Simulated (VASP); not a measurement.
A run of VASP 6.6.1 is set up as follows.

The input INCAR:

```
ALGO     = Normal         # electronic algorithm
EDIFF    = 1E-6           # SCF threshold, eV
ENCUT    = 600            # plane-wave cutoff, eV
GGA      = PE             # functional
GGA_COMPAT= False        
ISIF     = 2              # what is computed and relaxed
ISMEAR   = 0              # smearing method
IVDW     = 12             # dispersion correction
LASPH    = True           # aspherical terms in the spheres
LCHARG   = False          # write CHGCAR
LREAL    = False          # projectors in reciprocal space
LWAVE    = False          # write WAVECAR
NBANDS   = 12             # bands
NELM     = 120            # most SCF steps
PREC     = Accurate       # precision mode
SIGMA    = 0.1            # smearing width, eV
```

KPOINTS

```
k-points
0
Gamma
  16 16 12
```

POSCAR

```
HC2
1.0
    2.6618997222      0.0000000000      0.0000000000
    0.0000000000      2.6618997222      0.0000000000
    0.0000000000      0.0000000000      4.0482539504
H C
1 2
Direct
    0.5000000000      0.5000000000      0.0000000000
    0.5000000000      0.5000000000      0.3419519428
    0.5000000000      0.5000000000      0.6580480572
```

Potentials or basis: VASP PAW PBE potentials, release 64 (H, C).

Run with:

```console
$ cat potpaw_PBE.64/H/POTCAR potpaw_PBE.64/C/POTCAR > POTCAR
$ mpirun -np 1 vasp_std > vasp.out
```

Task: What does it give for the pressure?

Result: 0.0 GPa.

Task: Estimate the dispersion energy per atom.

Result: -0.116 eV.

Stress tensor (GPa, compression positive):
```
-0.14  0.00  0.00
 0.00 -0.14  0.00
 0.00  0.00  0.17
```

Caveat: an odd number of electrons without spin polarisation forces a metal; a magnetic or distorted state may lie lower.

Timing: the PBE+D3(BJ) single point behind this (3 atoms in its input) took 2.2 min (wall time) on one MPI rank of Intel Xeon 8481C. The host was shared with other jobs.
